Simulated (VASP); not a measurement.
AlGaC4N4: single point with PBE

AlGaC4N4:

```xyz
10
Lattice="4.1198 -5.3708 0.0000 4.1198 5.3708 0.0000 0.0000 0.0000 3.0991" Properties=species:S:1:pos:R:3 pbc="T T T"
Al    0.0000    0.0000    0.0000
Ga    4.1198    0.0000    0.0000
C     4.1198    3.2720    0.0000
C     4.1198   -3.2720    0.0000
C     1.5110    0.0000    1.5496
C     6.7287    0.0000    1.5496
N     4.1198    2.1080    0.0000
N     4.1198   -2.1080    0.0000
N     2.7309    0.0000    1.5496
N     5.5088    0.0000    1.5496
```

```json
{
  "Program": "VASP 6.6.1",
  "Task": "single point",
  "Functional": "PBE",
  "Potentials or basis": "VASP PAW PBE potentials, release 64 (Al, Ga_d, C_h, N_h)",
  "Cutoff": "1330 eV",
  "k mesh": "4 × 4 × 6",
  "Occupations": "gaussian, width 0.1 eV",
  "Spin": "no spin polarisation",
  "Dipole correction": "no",
  "Further INCAR settings": "ALGO = Normal; EDIFF = 1e-06; NBANDS = 37"
}
```

| Quantity | Value |
| --- | --- |
| Pressure | 0.0 GPa |
| Largest force | 0.028 eV/Å |
| Band gap on the k mesh | zero (bands 26 and 27 overlap by 2.64 eV) |

Forces on the atoms (eV/Å):
```
Al   0.000  0.000  0.000
Ga   0.000  0.000  0.000
C    0.000  0.018  0.000
C    0.000 -0.018  0.000
C   -0.008  0.000  0.000
C    0.008  0.000  0.000
N    0.000 -0.009  0.000
N    0.000  0.009  0.000
N   -0.028  0.000  0.000
N    0.028  0.000  0.000
```

Stress tensor (GPa, compression positive):
```
-0.03  0.00  0.00
 0.00  0.04  0.00
 0.00  0.00 -0.11
```

Levels at points of the mesh, in eV from the Fermi level:
| k point | band 23 | band 24 | band 25 | band 26 | band 27 | band 28 | band 29 | band 30 |
| --- | --- | --- | --- | --- | --- | --- | --- | --- |
| (0.00, 0.00, 0.00) | -3.71 | -3.53 | -3.45 | 1.23 | 1.35 | 2.62 | 3.00 | 3.05 |
| (0.50, 0.00, 0.00) | -3.85 | -3.52 | -3.51 | 1.43 | 2.10 | 2.13 | 2.59 | 3.68 |
| (0.50, 0.50, 0.00) | -3.87 | -3.58 | -3.55 | 1.58 | 2.13 | 2.22 | 3.06 | 3.58 |
| (0.00, 0.00, 0.50) | -4.37 | -4.26 | -4.05 | -1.86 | -0.74 | 1.53 | 2.64 | 3.09 |
| (0.50, 0.00, 0.50) | -4.44 | -4.35 | -4.31 | -1.63 | -0.73 | 0.98 | 2.06 | 3.41 |
| (0.50, 0.50, 0.50) | -4.22 | -4.22 | -4.06 | -1.22 | -0.79 | 0.23 | 2.80 | 2.99 |

Wall time 12 min on 1 thread of Intel(R) Xeon(R) Platinum 8259CL CPU @ 2.50GHz (Skylake/Cascade Lake), on a shared host, peak memory 0.94 GiB.
